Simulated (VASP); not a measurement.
# Hg (I4_1/amd) in VASP: relaxation of cell and atoms with LDA

Aim: the relaxation of cell and atoms of Hg with LDA.

Everything below comes from runs of VASP 6.6.1. Logs are shortened: lines on timing, memory, paths and dates and some standing lists are left out, and cuts for length are marked.

## 1. The cell of the first run

It takes space group I4_1/amd (No. 141, tetragonal). Conventional cell: a = 4.787 Å, b = 4.787 Å, c = 2.484 Å, α = 90.00°, β = 90.00°, γ = 90.00°. Within 3.3 Å of Hg (site symmetry -4m2) lie 10 Hg at 2.47 to 3.03 Å.

## 2. Relaxation of cell and atoms, LDA, target pressure 130 GPa, at which the enthalpy is minimised

The input, INCAR:

```
SYSTEM = Hg
PREC = Accurate
ENCUT = 600
EDIFF = 1E-7
ISMEAR = -1
SIGMA = 0.08
LREAL = .False.
LASPH = .True.
NELM = 80
ALGO = Normal
ISIF = 3
LWAVE = .False.
LCHARG = .False.
GGA = CA
IBRION = 2
NSW = 32
EDIFFG = -0.005
PSTRESS = 1300.0
```

The input, KPOINTS:

```
Automatic mesh
0
Gamma
  17 17 17
  0 0 0
```

The input, POSCAR:

```
Hg
1.0
   -2.3932756392      2.3932756392      1.2418474647
    2.3932756392     -2.3932756392      1.2418474647
    2.3932756392      2.3932756392     -1.2418474647
Hg
2
Direct
   -0.3750000000     -0.1250000000     -0.2500000000
    0.3750000000      0.1250000000      0.2500000000
```

Potentials or basis: VASP PAW LDA potentials, release 64 (Hg).

On the command line:

```
$ cat potpaw_LDA.64/Hg/POTCAR > POTCAR
$ mpirun -np 1 vasp_std > vasp.out
```

OUTCAR:

```text
SYSTEM = Hg
   PREC = Accurate
   ENCUT = 600
   EDIFF = 1E-7
   ISMEAR = -1
   LREAL = .False.
   LASPH = .True.
   NELM = 80
   ISIF = 3
   GGA = CA
   IBRION = 2
   NSW = 32
   EDIFFG = -0.005
   PSTRESS = 1300.0

 ion  position               nearest neighbor table
   1  0.625  0.875  0.750-   2 2.47   2 2.47   2 2.47   2 2.47   2 3.03   2 3.03   2 3.03   2 3.03

   2  0.375  0.125  0.250-   1 2.47   1 2.47   1 2.47   1 2.47   1 3.03   1 3.03   1 3.03   1 3.03

  LATTYP: Found a body centered tetragonal cell.
 ALAT       =     4.7865512784
 C/A-ratio  =     0.5188902792

  Lattice vectors:

 A1 = (  -2.3932756392,   2.3932756392,   1.2418474647)
 A2 = (   2.3932756392,  -2.3932756392,   1.2418474647)
 A3 = (   2.3932756392,   2.3932756392,  -1.2418474647)

Analysis of symmetry for initial positions (statically):
=====================================================================
 Subroutine PRICEL returns:
 Original cell was already a primitive cell.

 Routine SETGRP: Setting up the symmetry group for a
 body centered tetragonal supercell.

 Subroutine GETGRP returns: Found 16 space group operations
 (whereof  4 operations were pure point group operations)
 out of a pool of 16 trial point group operations.

The static configuration has the point symmetry C_2h.
 The point group associated with its full space group is D_4h.

Analysis of symmetry for dynamics (positions and initial velocities):
=====================================================================
 Subroutine PRICEL returns:
 Original cell was already a primitive cell.

 Routine SETGRP: Setting up the symmetry group for a
 body centered tetragonal supercell.

 Subroutine GETGRP returns: Found 16 space group operations
 (whereof  4 operations were pure point group operations)
 out of a pool of 16 trial point group operations.

The dynamic configuration has the point symmetry C_2h.
 The point group associated with its full space group is D_4h.

 Subroutine INISYM returns: Found 16 space group operations
 (whereof  4 operations are pure point group operations),
 and found     1 'primitive' translations

----------------------------------------------------------------------------------------

                                     Primitive cell

  volume of cell :      28.4521

  direct lattice vectors                    reciprocal lattice vectors
    -2.393275639  2.393275639  1.241847465     0.000000000  0.208918685  0.402625938
     2.393275639 -2.393275639  1.241847465     0.208918685  0.000000000  0.402625938
     2.393275639  2.393275639 -1.241847465     0.208918685  0.208918685  0.000000000

  length of vectors
     3.605235318  3.605235318  3.605235318     0.453601877  0.453601877  0.295455638

  position of ions in fractional coordinates (direct lattice)
     0.625000000  0.875000000  0.750000000
     0.375000000  0.125000000  0.250000000

  ion indices of the primitive-cell ions
   primitive index   ion index
                 1           1
                 2           2

----------------------------------------------------------------------------------------

 KPOINTS: Automatic mesh

Automatic generation of k-mesh.
 Grid dimensions read from file:
 generate k-points for:   17   17   17

 Generating k-lattice:

  Cartesian coordinates                     Fractional coordinates (reciprocal lattice)
     0.000000000  0.012289334  0.023683879     0.058823529 -0.000000000  0.000000000
     0.012289334  0.000000000  0.023683879    -0.000000000  0.058823529  0.000000000
     0.012289334  0.012289334  0.000000000     0.000000000  0.000000000  0.058823529

  Length of vectors
     0.026682463  0.026682463  0.017379743

  Shift w.r.t. Gamma in fractional coordinates (k-lattice)
     0.000000000  0.000000000  0.000000000

 Subroutine IBZKPT returns following result:
 ===========================================

 Found    405 irreducible k-points:

 Following reciprocal coordinates:
            Coordinates               Weight
  0.000000  0.000000  0.000000      1.000000
  0.058824 -0.000000  0.000000      8.000000
  0.117647 -0.000000  0.000000      8.000000
  0.176471 -0.000000  0.000000      8.000000
  0.235294 -0.000000  0.000000      8.000000
  0.294118  0.000000  0.000000      8.000000
[... 16 lines left out ...]
 -0.176471  0.058824 -0.000000     16.000000
 -0.117647  0.058824 -0.000000     16.000000
 [... further k-points ...]
   k-points           NKPTS =    405   k-points in BZ     NKDIM =    405   number of bands    NBANDS=     16
   number of dos      NEDOS =    301   number of ions     NIONS =      2
   total plane-waves  NPLWV =  27000
   dimension x,y,z NGX =    30 NGY =   30 NGZ =   30
   dimension x,y,z NGXF=    60 NGYF=   60 NGZF=   60
   ions per type =               2
   NGX,Y,Z   is equivalent  to a cutoff of  13.83, 13.83, 13.83 a.u.
   NGXF,Y,Z  is equivalent  to a cutoff of  27.67, 27.67, 27.67 a.u.
 SYSTEM =  Hg
   PREC   = accura    normal or accurate (medium, high low for compatibility)
   ISTART =      0    job   : 0-new  1-cont  2-samecut
   ICHARG =      2    charge: 1-file 2-atom 10-const
   ISPIN  =      1    spin polarized calculation?
   LNONCOLLINEAR =      F non collinear calculations
   LSORBIT =      F    spin-orbit coupling
   LASPH  =      T    aspherical Exc in radial PAW
   ENCUT  =  600.0 eV  44.10 Ry    6.64 a.u.   7.20  7.20  7.20*2*pi/ulx,y,z
   NELM   =     80;   NELMIN=  2; NELMDL= -5     # of ELM steps
   EDIFF  = 0.1E-06   stopping-criterion for ELM
   LREAL  =      F    real-space projection
   EDIFFG = -.5E-02   stopping-criterion for IOM
   NSW    =     32    number of steps for IOM
   IBRION =      2    ionic relax: 0-MD 1-quasi-New 2-CG
   NFREE  =      1    steps in history (QN), initial steepest desc. (CG)
   ISIF   =      3    stress and relaxation
   ISYM   =      2    0-nonsym 1-usesym 2-fastsym
   POTIM  = 0.5000    time-step for ionic-motion
   TEBEG  =    0.0;   TEEND  =   0.0 temperature during run
   PSTRESS= 1300.0 pullay stress
   NELECT =      24.0000    total number of electrons
   NUPDOWN=      -1.0000    fix difference up-down
   EMIN   =  10.00;   EMAX   =-10.00  energy-range for DOS
   EFERMI =   0.00;   METHOD = LEGACY
   ISMEAR =    -1;   SIGMA  =   0.08  broadening in eV -4-tet -1-fermi 0-gaus
   EFERMI_NEDOS =   21; number of points for ismear=-14 and -15
   IALGO  =     38    algorithm
   IMIX   =      4    mixing-type and parameters
     AMIX     =   0.40;   BMIX     =  1.00
     AMIX_MAG =   1.60;   BMIX_MAG =  1.00
  volume/ion in A,a.u.               =      14.23        96.00
  Fermi-wavevector in a.u.,A,eV,Ry     =   1.546823  2.923072 32.554144  2.392662
  Thomas-Fermi vector in A             =   2.652004
   LORBIT       =      0    0 simple, 1 ext, 2 COOP (PROOUT), +10 PAW based schemes
   GGA     = CA    functional components
   LHFCALC =     F    Hartree Fock is set to
   AEXX    =    0.0000 exact exchange contribution
   IVDW    =     0    specifies the selected vdW correction
   LEPSILON=     F    determine dielectric tensor
   LRPA    =     F    only Hartree local field effects (RPA)
 conjugate gradient relaxation of ions
 non-spin polarized calculation
  energy-cutoff  :      600.00
  volume of cell :       28.45
 maximum number of plane-waves:       969
 NGX is ok and might be reduce to    30

--------------------------------------- Ionic step        1  -------------------------------------------

 number of electron      23.9999999 magnetization

 Free energy of the ion-electron system (eV)
  ---------------------------------------------------
  ext. energy  EPLUGINS =         0.00000000
  ---------------------------------------------------
  free energy    TOTEN  =         2.76187962 eV

  energy without entropy =        2.77649697  energy(sigma->0) =        2.76918830

------------------------ aborting loop because EDIFF is reached ----------------------------------------

  FORCE on cell =-STRESS in cart. coord.  units (eV):
  Direction    XX          YY          ZZ          XY          YZ          ZX
  --------------------------------------------------------------------------------------
  -------------------------------------------------------------------------------------
  Total       24.7322608     24.7322608     24.8277656     -0.0000000      0.0000000      0.0000000
  in kB     1392.7100626   1392.7100626   1398.0880800     -0.0000000      0.0000000      0.0000000
  external PRESSURE =      94.5027351 kB  Pullay stress =    1300.0000000 kB
[... 23 lines left out ...]
  enthalpy is  TOTEN    =        25.8477608307 eV   P V=       23.0858812123

--------------------------------------- Ionic step        2  -------------------------------------------

 number of electron      23.9999998 magnetization

 E-fermi :   7.1076     XC(G=0): -13.2904

 val. band max:        7.1054394514   @ k =  -0.3529   0.3529   0.2353
 cond. band min:       7.1211774948   @ k =  -0.4118   0.4118   0.4118
 fundamental gap:      0.0157380434
 Fermi energy:         7.1076492018

 k-point     1 :       0.0000    0.0000    0.0000
  band No.  band energies     occupation
      1      -6.4483      2.00000
      2      -4.4339      2.00000
      3      -4.3105      2.00000
      4      -4.0854      2.00000
      5      -3.6783      2.00000
      6      -0.5871      2.00000
[... 8 lines left out ...]
     15      16.7697      0.00000
     16      19.9898      0.00000
[... 420 lines left out ...]
  band No.  band energies     occupation
      1      -6.2126      2.00000
      2      -4.3170      2.00000
      3      -4.2584      2.00000
      4      -3.9460      2.00000
      5      -3.6128      2.00000
      6      -0.8404      2.00000
[... 8 lines left out ...]
     15      17.0744      0.00000
     16      19.3540      0.00000

 [... further k-points ...]

------------------------ aborting loop because EDIFF is reached ----------------------------------------

  FORCE on cell =-STRESS in cart. coord.  units (eV):
  Direction    XX          YY          ZZ          XY          YZ          ZX
  --------------------------------------------------------------------------------------
  -------------------------------------------------------------------------------------
  Total       15.0573136     15.0573136     15.1935309      0.0000000      0.0000000      0.0000000
  in kB      752.7364344    752.7364344    759.5461283      0.0000000      0.0000000      0.0000000
  external PRESSURE =    -544.9936676 kB  Pullay stress =    1300.0000000 kB
[... 137 lines left out ...]
  enthalpy is  TOTEN    =        25.8356374408 eV   P V=       23.4211681468

--------------------------------------- Ionic step        6  -------------------------------------------

 number of electron      24.0000002 magnetization

 Free energy of the ion-electron system (eV)
  ---------------------------------------------------
  ext. energy  EPLUGINS =         0.00000000
  ---------------------------------------------------
  free energy    TOTEN  =         2.41453478 eV

  energy without entropy =        2.42901808  energy(sigma->0) =        2.42177643

 E-fermi :   8.8404     XC(G=0): -13.9119

 val. band max:        8.8338087941   @ k =  -0.0588   0.2353   0.0588
 cond. band min:       8.8459318630   @ k =  -0.2353   0.4706   0.1765
 fundamental gap:      0.0121230688
 Fermi energy:         8.8404288285

 k-point     1 :       0.0000    0.0000    0.0000
  band No.  band energies     occupation
      1      -6.2979      2.00000
      2      -4.1608      2.00000
      3      -3.9137      2.00000
      4      -3.6550      2.00000
      5      -3.1777      2.00000
      6       0.5153      2.00000
[... 8 lines left out ...]
     15      18.9315      0.00000
     16      21.9174      0.00000
[... 420 lines left out ...]
  band No.  band energies     occupation
      1      -6.0376      2.00000
      2      -4.0229      2.00000
      3      -3.8511      2.00000
      4      -3.4932      2.00000
      5      -3.1005      2.00000
      6       0.1861      2.00000
[... 8 lines left out ...]
     15      19.2130      0.00000
     16      21.3213      0.00000

 [... further k-points ...]

------------------------ aborting loop because EDIFF is reached ----------------------------------------

  FORCE on cell =-STRESS in cart. coord.  units (eV):
  Direction    XX          YY          ZZ          XY          YZ          ZX
  --------------------------------------------------------------------------------------
  -------------------------------------------------------------------------------------
  Total       23.4219166     23.4219166     23.4213447     -0.0000000     -0.0000000      0.0000000
  in kB     1300.0455866   1300.0455866   1300.0138443     -0.0000000     -0.0000000      0.0000000
  external PRESSURE =       0.0350058 kB  Pullay stress =    1300.0000000 kB
[... 17 lines left out ...]
  FREE ENERGIE OF THE ION-ELECTRON SYSTEM (eV)
  ---------------------------------------------------
  free  energy   TOTEN  =         2.4145347846 eV

  energy  without entropy=        2.4290180778  energy(sigma->0) =        2.42177643

  enthalpy is  TOTEN    =        25.8356300704 eV   P V=       23.4210952858

 reached required accuracy - stopping structural energy minimisation
```

Run time: 6.2 min. Hardware: 1 thread of Intel Xeon 6975P-C (Granite Rapids), shared host; peak memory 0.33 GiB.

What came out:

```
Free energy                                                : 2.4145 eV
Relaxed volume                                             : 14.43 Å³/atom
Relaxed cell                                               : a = 3.621 Å, b = 3.621 Å, c = 3.621 Å, α = 96.84°, β = 96.84°, γ = 139.63°
Space group after relaxing (to 0.1 Å)                      : I4_1/amd (No. 141)
Energy change on relaxing (the run minimises the enthalpy) : -173.7 meV/atom
Ionic steps                                                : 6
Pressure after relaxing                                    : 130.0 GPa
Band gap on the k mesh                                     : zero (bands 12 and 13 overlap by 6.79 eV)
```

Step by step:
| step | energy change (eV) | largest force (eV/Å) | pressure (GPa) | volume (Å³) |
| --- | --- | --- | --- | --- |
| 1 | 0.0000 | 0.0000 | 139.45 | 28.45 |
| 2 | -2.3411 | 0.0000 | 75.50 | 32.05 |
| 3 | -0.3668 | 0.0000 | 129.44 | 28.89 |
| 4 | -0.3470 | 0.0000 | 129.99 | 28.86 |
| 5 | -0.3474 | 0.0000 | 130.00 | 28.87 |
| 6 | -0.3473 | 0.0000 | 130.00 | 28.87 |

Final structure:
```
Hg
1.0
    -2.40324    2.40324    1.24945
     2.40324   -2.40324    1.24945
     2.40324    2.40324   -1.24945
Hg
2
Direct
  0.62500 0.87500 0.75000
  0.37500 0.12500 0.25000
```

Caveat: the cell is relaxed towards a set pressure, so the run minimises the enthalpy, not the energy; spin-orbit coupling is left out, which moves the levels of the heavy elements.
